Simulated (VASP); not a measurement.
Here is a VASP 6.6.1 calculation.

The input INCAR:

```
PREC     = Accurate       # precision mode
ENCUT    = 600            # plane-wave cutoff, eV
EDIFF    = 1E-6           # SCF threshold, eV
ISMEAR   = 0              # smearing method
SIGMA    = 0.1            # smearing width, eV
LREAL    = F              # projectors in reciprocal space
LASPH    = T              # aspherical terms in the spheres
NELM     = 200            # most SCF steps
ALGO     = Normal         # electronic algorithm
ISIF     = 2              # what is computed and relaxed
LWAVE    = F              # write WAVECAR
LCHARG   = F              # write CHGCAR
GGA      = PE             # functional
NBANDS   = 24             # bands
GGA_COMPAT= F            
LMAXMIX  = 6              # l up to which the mixer works
```

KPOINTS

```
regular mesh
0
Gamma
  6 6 4
```

Contents of POSCAR:

```
PrCuAs2
1.0
    4.1358001700      0.0000000000      0.0000000000
   -2.0679000800      3.5817080100      0.0000000000
    0.0000000000      0.0000000000      5.7992888900
Pr Cu As
1 1 2
Direct
    0.0000000000      0.0000000000      0.5000000000
    0.0000000000      0.0000000000      0.0000000000
    0.3333333300      0.6666666700      0.2493190000
    0.6666666700      0.3333333300      0.7506810000
```

Potentials or basis: VASP PAW PBE potentials, release 64 (Pr_3, Cu, As), 4f in core.

Run with:

```sh
$ cat potpaw_PBE.64/Pr_3/POTCAR potpaw_PBE.64/Cu/POTCAR potpaw_PBE.64/As/POTCAR > POTCAR
$ mpirun -np 1 vasp_std > vasp.out
```

Q: Estimate the band gap on the k mesh.

A: Zero (bands 16 and 17 overlap by 1.60 eV).

Q: Estimate the largest force.

A: 2.365 eV/Å.

Q: Estimate the pressure.

A: 9.3 GPa.

Stress tensor (GPa, compression positive):
```
 6.91  0.00  0.00
 0.00  6.91  0.00
 0.00  0.00 14.18
```

Caveat: the stress differs along the axes, from 7 to 14 GPa; spin-orbit coupling is left out, which moves the levels of the heavy elements; the 4f electrons are frozen in the core, so they carry no moment and show no levels; forces of over 1 eV/Å act on the atoms, so gaps and moduli don't describe the material at rest. Spin polarisation is off, so any magnetic state and its effect on volume and gap are missing.

Timing: the PBE single point behind this (4 atoms in its input) took 57 s on one MPI rank of Intel Xeon Platinum 8488C (Sapphire Rapids). The host was shared, so the time is rough.
